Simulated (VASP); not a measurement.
Input of a VASP 6.6.1 run:

INCAR

```
SYSTEM = InBiSe4
PREC = Accurate ; ENCUT = 500
EDIFF = 1E-6 ; ISMEAR = 0
SIGMA = 0.15 ; LREAL = .False.
LASPH = .True. ; NELM = 120
ALGO = Normal ; ISIF = 2
LWAVE = .False. ; LCHARG = .True.
GGA = PE ; LELF = .True.
LVHAR = .True. ; NBANDS = 35
GGA_COMPAT = .False.
```

File KPOINTS:

```
Automatic mesh
0
Gamma
  2 2 3
  0 0 0
```

The input POSCAR:

```
InBiSe4
1.0
    4.6682937715     -4.6766435611     -0.1982477463
    4.6682937715      4.6766435611     -0.1982477463
   -0.2715481993      0.0000000000      4.1576092568
In Bi Se
1 1 4
Direct
    0.0191943184      0.0191943184      0.3496504581
    0.5124042510      0.5124042510      1.1077696598
    0.1536699629      0.7489626445      0.8838791767
    0.7489626445      0.1536699629      0.8838791767
    0.2999254019      0.2999254019      0.5264583474
    0.7484734914      0.7484734914      0.6529461414
```

Potentials or basis: VASP PAW PBE potentials, release 64 (In_d, Bi_d, Se).

Run with:

```sh
$ cat potpaw_PBE.64/In_d/POTCAR potpaw_PBE.64/Bi_d/POTCAR potpaw_PBE.64/Se/POTCAR > POTCAR
$ mpirun -np 1 vasp_std > vasp.out
```

Task: Predict the pressure.

Result: -0.1 GPa.

Task: What does it give for the largest force?

Result: 0.076 eV/Å.

Forces on the atoms (eV/Å):
```
In  -0.040  0.000 -0.019
Bi  -0.044  0.000 -0.032
Se  -0.014 -0.060  0.023
Se  -0.014  0.060  0.023
Se   0.037  0.000  0.016
Se   0.076  0.000 -0.011
```

Caveat: the k points lie up to 0.51 Å⁻¹ apart.

Time and hardware: the PBE single point behind this (6 atoms in its input) took 66 s of wall time on one MPI rank of Intel Xeon 8481C. The host was shared with other jobs, which can slow a run.
